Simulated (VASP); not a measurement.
# Hf (Im-3m) in VASP: further runs, part 2 of 2

VASP 6.6.1.

**3. Single point, PBEsol+D3(BJ)**

This run uses another cell than the first one, of 20.46 Å³/atom.

Contents of INCAR:

```
SYSTEM = Hf
ALGO     = Normal         ! electronic algorithm
EDIFF    = 1E-6           ! SCF threshold, eV
ENCUT    = 500            ! plane-wave cutoff, eV
GGA      = PS             ! functional
GGA_COMPAT= .FALSE.      
ISIF     = 2              ! what is computed and relaxed
ISMEAR   = 0              ! smearing method
IVDW     = 12             ! dispersion correction
LASPH    = .TRUE.         ! aspherical terms in the spheres
LCHARG   = .FALSE.        ! write CHGCAR
LREAL    = .FALSE.        ! projectors in reciprocal space
LWAVE    = .FALSE.        ! write WAVECAR
NBANDS   = 11             ! bands
NELM     = 120            ! most SCF steps
PREC     = Accurate       ! precision mode
SIGMA    = 0.1            ! smearing width, eV
```

Contents of KPOINTS:

```
k-points
0
G
  18 18 18
  0 0 0
```

Contents of POSCAR:

```
Hf
1.0
   -1.7228769269      1.7228769269      1.7228769269
    1.7228769269     -1.7228769269      1.7228769269
    1.7228769269      1.7228769269     -1.7228769269
Hf
1
Direct
    0.0000000000      0.0000000000      0.0000000000
```

Potentials or basis: VASP PAW PBE potentials, release 64 (Hf_pv).

Started as:

```sh
$ cat potpaw_PBE.64/Hf_pv/POTCAR > POTCAR
$ mpirun -np 1 vasp_std > vasp.out
```

OUTCAR:

```text
SYSTEM = Hf
   EDIFF = 1E-6
   ENCUT = 500
   GGA = PS
   ISIF = 2
   ISMEAR = 0
   IVDW = 12
   LASPH = .TRUE.
   LREAL = .FALSE.
   NELM = 120
   PREC = Accurate
 IVDW          = 12

 ion  position               nearest neighbor table
   1  0.000  0.000  0.000-

  LATTYP: Found a body centered cubic cell.
 ALAT       =     3.4457538538

  Lattice vectors:

 A1 = (  -1.7228769269,   1.7228769269,   1.7228769269)
 A2 = (   1.7228769269,  -1.7228769269,   1.7228769269)
 A3 = (   1.7228769269,   1.7228769269,  -1.7228769269)

Analysis of symmetry for initial positions (statically):
=====================================================================
 Subroutine PRICEL returns:
 Original cell was already a primitive cell.

 Routine SETGRP: Setting up the symmetry group for a
 body centered cubic supercell.

 Subroutine GETGRP returns: Found 48 space group operations
 (whereof 48 operations were pure point group operations)
 out of a pool of 48 trial point group operations.

The static configuration has the point symmetry O_h .

Analysis of symmetry for dynamics (positions and initial velocities):
=====================================================================
 Subroutine PRICEL returns:
 Original cell was already a primitive cell.

 Routine SETGRP: Setting up the symmetry group for a
 body centered cubic supercell.

 Subroutine GETGRP returns: Found 48 space group operations
 (whereof 48 operations were pure point group operations)
 out of a pool of 48 trial point group operations.

The dynamic configuration has the point symmetry O_h .

 Subroutine INISYM returns: Found 48 space group operations
 (whereof 48 operations are pure point group operations),
 and found     1 'primitive' translations

----------------------------------------------------------------------------------------

                                     Primitive cell

  volume of cell :      20.4561

  direct lattice vectors                    reciprocal lattice vectors
    -1.722876927  1.722876927  1.722876927     0.000000000  0.290212256  0.290212256
     1.722876927 -1.722876927  1.722876927     0.290212256  0.000000000  0.290212256
     1.722876927  1.722876927 -1.722876927     0.290212256  0.290212256  0.000000000

  length of vectors
     2.984110373  2.984110373  2.984110373     0.410422109  0.410422109  0.410422109

  position of ions in fractional coordinates (direct lattice)
     0.000000000  0.000000000  0.000000000

  ion indices of the primitive-cell ions
   primitive index   ion index
                 1           1

----------------------------------------------------------------------------------------

 KPOINTS: k-points

Automatic generation of k-mesh.
 Grid dimensions read from file:
 generate k-points for:   18   18   18

 Generating k-lattice:

  Cartesian coordinates                     Fractional coordinates (reciprocal lattice)
     0.000000000  0.016122903  0.016122903     0.055555556  0.000000000  0.000000000
     0.016122903  0.000000000  0.016122903     0.000000000  0.055555556  0.000000000
     0.016122903  0.016122903  0.000000000     0.000000000  0.000000000  0.055555556

  Length of vectors
     0.022801228  0.022801228  0.022801228

  Shift w.r.t. Gamma in fractional coordinates (k-lattice)
     0.000000000  0.000000000  0.000000000

 Subroutine IBZKPT returns following result:
 ===========================================

 Found    195 irreducible k-points:

 Following reciprocal coordinates:
            Coordinates               Weight
  0.000000  0.000000  0.000000      1.000000
  0.055556  0.000000  0.000000     12.000000
  0.111111  0.000000  0.000000     12.000000
  0.166667  0.000000  0.000000     12.000000
  0.222222  0.000000  0.000000     12.000000
  0.277778  0.000000  0.000000     12.000000
[... 16 lines left out ...]
  0.333333  0.111111 -0.000000     48.000000
  0.388889  0.111111  0.000000     48.000000
 [... further k-points ...]
   k-points           NKPTS =    195   k-points in BZ     NKDIM =    195   number of bands    NBANDS=     11
   number of dos      NEDOS =    301   number of ions     NIONS =      1
   total plane-waves  NPLWV =  13824
   dimension x,y,z NGX =    24 NGY =   24 NGZ =   24
   dimension x,y,z NGXF=    48 NGYF=   48 NGZF=   48
   ions per type =               1
   NGX,Y,Z   is equivalent  to a cutoff of  13.37, 13.37, 13.37 a.u.
   NGXF,Y,Z  is equivalent  to a cutoff of  26.74, 26.74, 26.74 a.u.
 SYSTEM =  Hf
   PREC   = accura    normal or accurate (medium, high low for compatibility)
   ISTART =      0    job   : 0-new  1-cont  2-samecut
   ICHARG =      2    charge: 1-file 2-atom 10-const
   ISPIN  =      1    spin polarized calculation?
   LNONCOLLINEAR =      F non collinear calculations
   LSORBIT =      F    spin-orbit coupling
   LASPH  =      T    aspherical Exc in radial PAW
   ENCUT  =  500.0 eV  36.75 Ry    6.06 a.u.   5.44  5.44  5.44*2*pi/ulx,y,z
   NELM   =    120;   NELMIN=  2; NELMDL= -5     # of ELM steps
   EDIFF  = 0.1E-05   stopping-criterion for ELM
   LREAL  =      F    real-space projection
   EDIFFG = 0.1E-04   stopping-criterion for IOM
   NSW    =      0    number of steps for IOM
   IBRION =     -1    ionic relax: 0-MD 1-quasi-New 2-CG
   NFREE  =      0    steps in history (QN), initial steepest desc. (CG)
   ISIF   =      2    stress and relaxation
   ISYM   =      2    0-nonsym 1-usesym 2-fastsym
   POTIM  = 0.5000    time-step for ionic-motion
   TEBEG  =    0.0;   TEEND  =   0.0 temperature during run
   PSTRESS=    0.0 pullay stress
   NELECT =      10.0000    total number of electrons
   NUPDOWN=      -1.0000    fix difference up-down
   EMIN   =  10.00;   EMAX   =-10.00  energy-range for DOS
   EFERMI =   0.00;   METHOD = LEGACY
   ISMEAR =     0;   SIGMA  =   0.10  broadening in eV -4-tet -1-fermi 0-gaus
   EFERMI_NEDOS =   21; number of points for ismear=-14 and -15
   IALGO  =     38    algorithm
   IMIX   =      4    mixing-type and parameters
     AMIX     =   0.40;   BMIX     =  1.00
     AMIX_MAG =   1.60;   BMIX_MAG =  1.00
  volume/ion in A,a.u.               =      20.46       138.04
  Fermi-wavevector in a.u.,A,eV,Ry     =   1.289636  2.437059 22.628690  1.663162
  Thomas-Fermi vector in A             =   2.421517
   LORBIT       =      0    0 simple, 1 ext, 2 COOP (PROOUT), +10 PAW based schemes
   GGA     = PS    functional components
   LHFCALC =     F    Hartree Fock is set to
   AEXX    =    0.0000 exact exchange contribution
   IVDW    =    12    specifies the selected vdW correction
   LEPSILON=     F    determine dielectric tensor
   LRPA    =     F    only Hartree local field effects (RPA)
 non-spin polarized calculation
 Gauss-broadening in eV      SIGMA  =   0.10
  energy-cutoff  :      500.00
  volume of cell :       20.46
 maximum number of plane-waves:       537
 NGX is ok and might be reduce to    24

 number of electron      10.0000001 magnetization

 Free energy of the ion-electron system (eV)
  ---------------------------------------------------
  ext. energy  EPLUGINS =         0.00000000
  ---------------------------------------------------
  free energy    TOTEN  =       -10.32839840 eV

  energy without entropy =      -10.31940614  energy(sigma->0) =      -10.32390227

 E-fermi :   5.0153     XC(G=0): -11.8058

 val. band max:        5.0151465206   @ k =   0.3333   0.2222   0.1111
 cond. band min:       5.0166134148   @ k =   0.1667   0.1667   0.0000
 fundamental gap:      0.0014668942
 Fermi energy:         5.0152970154

 k-point     1 :       0.0000    0.0000    0.0000
  band No.  band energies     occupation
      1     -24.3968      2.00000
      2     -24.3968      2.00000
      3     -24.3968      2.00000
      4      -2.2945      2.00000
      5       6.6060      0.00000
      6       6.6060      0.00000
      7       6.6060      0.00000
      8       9.6681      0.00000
      9       9.6681      0.00000
     10      18.6067      0.00000
     11      18.7869      0.00000
[... 309 lines left out ...]
 k-point    24 :       0.3889    0.1111    0.0000
  band No.  band energies     occupation
      1     -25.4348      2.00000
      2     -24.7810      2.00000
      3     -24.4531      2.00000
      4       1.7104      2.00000
      5       4.4423      2.00000
      6       5.8302      0.00000
      7       9.3909      0.00000
      8      10.7103      0.00000
      9      13.4001      0.00000
     10      16.1000      0.00000
     11      17.0852      0.00000

 [... further k-points ...]

------------------------ aborting loop because EDIFF is reached ----------------------------------------

 Edisp (eV)   -0.56113

 E8    (eV) :    -0.4238

  FORCE on cell =-STRESS in cart. coord.  units (eV):
  Direction    XX          YY          ZZ          XY          YZ          ZX
  --------------------------------------------------------------------------------------
  -------------------------------------------------------------------------------------
  Total      -0.02699    -0.02699    -0.02699    -0.00000    -0.00000     0.00000
  in kB      -2.11419    -2.11419    -2.11419    -0.00000    -0.00000     0.00000
  external pressure =       -2.11 kB  Pullay stress =        0.00 kB

 VOLUME and BASIS-vectors are now :
 -----------------------------------------------------------------------------
  energy-cutoff  :      500.00
  volume of cell :       20.46
      direct lattice vectors                 reciprocal lattice vectors
    -1.722876927  1.722876927  1.722876927     0.000000000  0.290212256  0.290212256
     1.722876927 -1.722876927  1.722876927     0.290212256  0.000000000  0.290212256
     1.722876927  1.722876927 -1.722876927     0.290212256  0.290212256  0.000000000

 POSITION                                       TOTAL-FORCE (eV/Angst)
 -----------------------------------------------------------------------------------
      0.00000      0.00000      0.00000         0.000000      0.000000     -0.000000
 -----------------------------------------------------------------------------------
    total drift:                                0.000000      0.000000     -0.000000

  FREE ENERGIE OF THE ION-ELECTRON SYSTEM (eV)
  ---------------------------------------------------
  free  energy   TOTEN  =       -10.8895252765 eV

  energy  without entropy=      -10.8805330155  energy(sigma->0) =      -10.88502915
```

It took 26 s on 1 thread of Intel Xeon (Emerald Rapids), shared host; peak memory 0.18 GiB.

What came out:

| Item | Value |
| --- | --- |
| Free energy | -10.8895 eV |
| Pressure | -0.2 GPa |
| Band gap on the k mesh | zero (bands 5 and 6 overlap by 2.31 eV) |
| Dispersion energy per atom | -0.561 eV |

Levels at points of the mesh, in eV from the Fermi level:
```csv
k point,band 2,band 3,band 4,band 5,band 6,band 7,band 8,band 9
"(0.00, 0.00, 0.00)",-29.41,-29.41,-7.31,1.59,1.59,1.59,4.65,4.65
"(0.50, 0.00, 0.00)",-29.77,-29.42,-3.65,-0.66,1.49,4.53,5.63,8.46
"(0.50, 0.50, 0.50)",-30.18,-30.18,-2.96,-2.96,7.50,7.50,7.50,8.00
```

Caveat: the PAW data sets were made with another functional, which shifts forces and pressure a little; spin-orbit coupling is left out, which moves the levels of the heavy elements.

**4. Relaxation of cell and atoms, PBEsol+D3(BJ), target pressure 12 GPa, at which the enthalpy is minimised**

This run uses another cell than the first one, of 16.77 Å³/atom.

Contents of INCAR:

```
SYSTEM = Hf
PREC = Accurate
ENCUT = 500
EDIFF = 1E-7
ISMEAR = 0
SIGMA = 0.1
LREAL = .FALSE.
LASPH = .TRUE.
NELM = 120
ALGO = Normal
ISIF = 3
LWAVE = .FALSE.
LCHARG = .FALSE.
GGA = PS
IVDW = 12
IBRION = 2
NSW = 70
EDIFFG = -0.004
PSTRESS = 120.0
GGA_COMPAT = .FALSE.
NELMIN = 4
```

Contents of KPOINTS:

```
Automatic mesh
0
G
  18 18 18
  0 0 0
```

Contents of POSCAR:

```
Hf
1.0
   -1.6123397192      1.6123397192      1.6123397192
    1.6123397192     -1.6123397192      1.6123397192
    1.6123397192      1.6123397192     -1.6123397192
Hf
1
Direct
    0.0000000000      0.0000000000      0.0000000000
```

Started as:

```sh
$ cat potpaw_PBE.64/Hf_pv/POTCAR > POTCAR
$ mpirun -np 1 vasp_std > vasp.out
```

It took 2.7 min on 1 thread of Intel Xeon 8481C, shared host; peak memory 0.17 GiB.

The run converged. Its results:

| Quantity | Value |
| --- | --- |
| Free energy | -10.8232 eV |
| Relaxed volume | 18.58 Å³/atom |
| Relaxed cell | a = 2.890 Å, b = 2.890 Å, c = 2.890 Å, α = 109.47°, β = 109.47°, γ = 109.47° |
| Space group after relaxing (to 0.1 Å) | Im-3m (No. 229) |
| Energy change on relaxing (the run minimises the enthalpy) | -228.5 meV/atom |
| Ionic steps | 17 |
| Pressure after relaxing | 12.0 GPa |
| Band gap on the k mesh | zero (bands 5 and 6 overlap by 2.49 eV) |
| Dispersion energy per atom | -0.618 eV |

The path:
| step | energy change (eV) | largest force (eV/Å) | pressure (GPa) | volume (Å³) |
| --- | --- | --- | --- | --- |
| 1 | 0.0000 | 0.0000 | 29.78 | 16.77 |
| 2 | -0.2670 | 0.0000 | -6.29 | 21.70 |
| 3 | -0.2343 | 0.0000 | 11.38 | 18.66 |
| 4 | -0.2289 | 0.0000 | 11.93 | 18.59 |
| 5 | -0.2261 | 0.0000 | 12.21 | 18.55 |
| 6 | -0.2262 | 0.0000 | 12.21 | 18.55 |
| 7 | -0.2263 | 0.0000 | 12.19 | 18.55 |
| 8 | -0.2263 | 0.0000 | 12.19 | 18.55 |
| 9 | -0.2264 | 0.0000 | 12.19 | 18.55 |
| 10 | -0.2264 | 0.0000 | 12.19 | 18.55 |
| 11 | -0.2264 | 0.0000 | 12.19 | 18.55 |
| 12 | -0.2264 | 0.0000 | 12.18 | 18.55 |
| 13 | -0.2265 | 0.0000 | 12.18 | 18.56 |
| 14 | -0.2266 | 0.0000 | 12.16 | 18.56 |
| 15 | -0.2269 | 0.0000 | 12.14 | 18.56 |
| 16 | -0.2274 | 0.0000 | 12.08 | 18.57 |
| 17 | -0.2285 | 0.0000 | 11.97 | 18.58 |

Final structure:
```xyz
1
Lattice="-1.6686 1.6686 1.6686 1.6686 -1.6686 1.6686 1.6686 1.6686 -1.6686" Properties=species:S:1:pos:R:3 pbc="T T T"
Hf    0.0000    0.0000    0.0000
```

Levels at points of the mesh, in eV from the Fermi level:
```csv
k point,band 1,band 2,band 3,band 4,band 5,band 6,band 7,band 8,band 9
"(0.00, 0.00, 0.00)",-29.02,-29.02,-29.02,-7.58,1.65,1.65,1.65,5.02,5.02
"(0.50, 0.00, 0.00)",-30.52,-29.49,-29.04,-3.98,-0.87,2.02,4.98,6.18,9.44
"(0.50, 0.50, 0.50)",-30.04,-30.04,-30.04,-3.45,-3.45,8.32,8.32,8.32,8.93
```

Caveat: the cell is relaxed towards a set pressure, so the run minimises the enthalpy, not the energy; the PAW data sets were made with another functional, which shifts forces and pressure a little; spin-orbit coupling is left out, which moves the levels of the heavy elements. Zero-point motion and thermal expansion aren't in these numbers.

**5. Relaxation of cell and atoms, PBEsol+D3(BJ), target pressure 1e-06 GPa, at which the enthalpy is minimised**

This run uses another cell than the first one, of 18.61 Å³/atom.

Contents of INCAR:

```
SYSTEM = Hf
PREC     = Accurate       ! precision mode
ENCUT    = 500            ! plane-wave cutoff, eV
EDIFF    = 1E-7           ! SCF threshold, eV
ISMEAR   = 0              ! smearing method
SIGMA    = 0.1            ! smearing width, eV
LREAL    = .False.        ! projectors in reciprocal space
LASPH    = .True.         ! aspherical terms in the spheres
NELM     = 120            ! most SCF steps
ALGO     = Normal         ! electronic algorithm
ISIF     = 3              ! what is computed and relaxed
LWAVE    = .False.        ! write WAVECAR
LCHARG   = .False.        ! write CHGCAR
GGA      = PS             ! functional
IVDW     = 12             ! dispersion correction
IBRION   = 2              ! ionic algorithm
NSW      = 70             ! ionic steps
EDIFFG   = -0.004         ! ionic threshold
PSTRESS  = 9.999999999999999e-06
GGA_COMPAT= .False.      
NELMIN   = 4
```

Contents of KPOINTS:

```
Automatic mesh
0
Gamma
  18 18 18
  0 0 0
```

Contents of POSCAR:

```
Hf
1.0
   -1.6695393103      1.6695393103      1.6695393103
    1.6695393103     -1.6695393103      1.6695393103
    1.6695393103      1.6695393103     -1.6695393103
Hf
1
Direct
    0.0000000000      0.0000000000      0.0000000000
```

Started as:

```sh
$ cat potpaw_PBE.64/Hf_pv/POTCAR > POTCAR
$ mpirun -np 1 vasp_std > vasp.out
```

Run time: 46 s. Hardware: 1 thread of Intel Xeon 8481C, shared host; peak memory 0.19 GiB.

The run converged. Its results:

* Free energy: -10.8890 eV
* Relaxed volume: 20.41 Å³/atom
* Relaxed cell: a = 2.982 Å, b = 2.982 Å, c = 2.982 Å, α = 109.47°, β = 109.47°, γ = 109.47°
* Space group after relaxing (to 0.1 Å): Im-3m (No. 229)
* Energy change on relaxing (the run minimises the enthalpy): -62.7 meV/atom
* Ionic steps: 4
* Pressure after relaxing: 0.0 GPa
* Band gap on the k mesh: zero (bands 5 and 6 overlap by 2.31 eV)
* Dispersion energy per atom: -0.562 eV

The path:
```csv
step,energy change (eV),largest force (eV/Å),pressure (GPa),volume (Å³)
1,0.0000,0.0000,11.74,18.61
2,0.0052,0.0000,-9.56,22.54
3,-0.0627,0.0000,-0.19,20.45
4,-0.0627,0.0000,0.01,20.41
```

Final structure:
```yaml
crystal:
  lattice:
    - [-1.72162, 1.72162, 1.72162]
    - [1.72162, -1.72162, 1.72162]
    - [1.72162, 1.72162, -1.72162]
  atoms:
    - { symbol: Hf, position: [0.00000, 0.00000, 0.00000] }
```

Levels at points of the mesh, in eV from the Fermi level:
| k point | band 3 | band 4 | band 5 | band 6 | band 7 | band 8 |
| --- | --- | --- | --- | --- | --- | --- |
| (0.00, 0.00, 0.00) | -29.40 | -7.32 | 1.59 | 1.59 | 1.59 | 4.66 |
| (0.50, 0.00, 0.00) | -29.41 | -3.66 | -0.66 | 1.50 | 4.54 | 5.64 |
| (0.50, 0.50, 0.50) | -30.17 | -2.97 | -2.97 | 7.52 | 7.52 | 7.52 |

Caveat: the cell is relaxed towards a set pressure, so the run minimises the enthalpy, not the energy; the PAW data sets were made with another functional, which shifts forces and pressure a little; spin-orbit coupling is left out, which moves the levels of the heavy elements.

**6. Overview**

```tsv
task	cell	gap on the mesh (eV)	pressure (GPa)
relaxation of cell and atoms	relaxed to 75 GPa from a = 2.717 Å, angles 109.5°, 1 atom	none	75.0
single point	a = 2.984 Å, angles 109.5°, 1 atom	none	-0.2
relaxation of cell and atoms	relaxed to 12 GPa from a = 2.793 Å, angles 109.5°, 1 atom	none	12.0
relaxation of cell and atoms	relaxed to 1e-06 GPa from a = 2.892 Å, angles 109.5°, 1 atom	none	0.0
```

Alike in all rows: level PBEsol+D3(BJ); potentials or basis VASP PAW PBE potentials, release 64 (Hf_pv); no spin polarisation; k mesh 18 × 18 × 18; cutoff (eV) 500; smearing gaussian 0.1 eV.

Caveats: the PAW data sets were made with another functional, which shifts forces and pressure a little; spin-orbit coupling is left out, which moves the levels of the heavy elements; the cell is relaxed towards a set pressure, so the run minimises the enthalpy, not the energy (at least some runs).

Total energies depend on the potentials used, so only differences within one code and one set of settings carry meaning.

The gap in the log of VASP goes by the Fermi energy; the results here count the filled bands.